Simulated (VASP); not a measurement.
Write the native input for VASP 6.6.1 that does the following.

```
Task                   : single point
Functional             : PBE
Potentials or basis    : VASP PAW PBE potentials, release 64 (H, Mo_sv)
Cutoff                 : 500 eV
k mesh                 : 6 × 6 × 4
Occupations            : gaussian, width 0.1 eV
Spin                   : no spin polarisation
Dipole correction      : no
Further INCAR settings : ALGO = Normal; EDIFF = 1e-06; NBANDS = 16
```

The structure of MoH3 lies in POSCAR:

```
MoH3
1.0
    3.6889748800      0.0000000000      0.0000000000
   -1.8444874400      3.1947459600      0.0000000000
    0.0000000000      0.0000000000      3.7535645100
H Mo
3 1
Direct
    0.3333333300      0.6666666700      0.6397387800
    0.6666666700      0.3333333300      0.3602612200
    0.0000000000      0.0000000000      0.5000000000
    0.0000000000      0.0000000000      0.0000000000
```

The cell was generated, and may not be a known phase.

The input as run:

INCAR

```
PREC = Accurate
ENCUT = 500
EDIFF = 1E-6
ISMEAR = 0
SIGMA = 0.1
LREAL = F
LASPH = T
NELM = 120
ALGO = Normal
ISIF = 2
LWAVE = F
LCHARG = T
GGA = PE
LELF = T
LVHAR = T
NBANDS = 16
GGA_COMPAT = F
```

KPOINTS

```
regular mesh
0
Gamma
  6 6 4
```

Potentials or basis: VASP PAW PBE potentials, release 64 (H, Mo_sv).

The run is started by

```console
$ cat potpaw_PBE.64/H/POTCAR potpaw_PBE.64/Mo_sv/POTCAR > POTCAR
$ mpirun -np 1 vasp_std > vasp.out
```

It gave:

```yaml
Pressure: -28.6 GPa
Largest_force: 1.799 eV/Å
Band_gap_on_the_k_mesh: zero (an odd number of electrons rules out a gap without spin polarisation)
```

Caveat: the k points lie up to 0.42 Å⁻¹ apart, too coarse for converged energies and pressures of a metal; an odd number of electrons without spin polarisation forces a metal; a magnetic or distorted state may lie lower.

Wall time 23 s on 1 thread of Intel(R) Xeon(R) Processor (Emerald Rapids) (shared host), peak memory 0.16 GiB.
